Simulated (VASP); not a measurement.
Set up this calculation in VASP 6.6.1, as the native input.

```
Task                   : relaxation of the atoms
Functional             : PBE
Potentials or basis    : VASP PAW PBE potentials, release 64 (Be, H)
Cutoff                 : 520 eV
k mesh                 : 4 × 4 × 3
Occupations            : gaussian, width 0.05 eV
Spin                   : no spin polarisation
Dipole correction      : no
Further INCAR settings : LREAL = Auto; ALGO = Normal; EDIFF = 1e-07; IBRION = 2; EDIFFG = -0.03; NSW = 80
```

The structure of Be16H (a cell with a defect) lies in POSCAR:

```
Be16H
1.0
   -2.2900000000     -3.9663960000      0.0000000000
    3.4350000000     -1.9831980000      0.0000000000
    0.0000000000      0.0000000000      7.1768600000
Be H
16 1
Direct
    0.7500000000      0.5000000000      0.0000000000
    0.5000000000      0.3333333000      0.2500000000
    0.7500000000      0.5000000000      0.5000000000
    0.5000000000      0.3333333000      0.7500000000
    0.5000000000      0.0000000000      0.0000000000
    0.2500000000      0.8333333000      0.2500000000
    0.5000000000      0.0000000000      0.5000000000
    0.2500000000      0.8333333000      0.7500000000
    0.2500000000      0.5000000000      0.0000000000
    0.0000000000      0.3333333000      0.2500000000
    0.2500000000      0.5000000000      0.5000000000
    0.0000000000      0.3333333000      0.7500000000
    0.0000000000      0.0000000000      0.0000000000
    0.7500000000      0.8333333000      0.2500000000
    0.0000000000      0.0000000000      0.5000000000
    0.7500000000      0.8333333000      0.7500000000
    0.2582954000      0.1614348000      0.3822926000
```

One way to write it, as run:

INCAR

```
ALGO     = Normal         # electronic algorithm
EDIFF    = 1E-7           # SCF threshold, eV
EDIFFG   = -0.03          # ionic threshold
ENCUT    = 520            # plane-wave cutoff, eV
GGA      = PE             # functional
IBRION   = 2              # ionic algorithm
ISIF     = 2              # what is computed and relaxed
ISMEAR   = 0              # smearing method
LASPH    = True           # aspherical terms in the spheres
LCHARG   = False          # write CHGCAR
LREAL    = Auto         
LWAVE    = False          # write WAVECAR
NELM     = 100            # most SCF steps
NSW      = 80             # ionic steps
PREC     = Accurate       # precision mode
SIGMA    = 0.05           # smearing width, eV
```

KPOINTS

```
k-points
0
Gamma
  4 4 3
```

Potentials or basis: VASP PAW PBE potentials, release 64 (Be, H).

Command:

```bash
$ cat potpaw_PBE.64/Be/POTCAR potpaw_PBE.64/H/POTCAR > POTCAR
$ mpirun -np 1 vasp_std > vasp.out
```

Results of the run:

```yaml
Energy_gained_by_relaxing: 6.4 meV/atom
Ionic_steps: 9
Pressure_after_relaxing: -0.1 GPa
Largest_force_after_relaxing: 0.023 eV/Å
Band_gap_on_the_k_mesh: zero (an odd number of electrons rules out a gap without spin polarisation)
```

Caveat: the k points lie up to 0.40 Å⁻¹ apart, too coarse for converged energies and pressures of a metal.

Run time: 10 min on 1 thread of Intel(R) Xeon(R) Processor (Emerald Rapids) (shared host), peak memory 0.26 GiB.
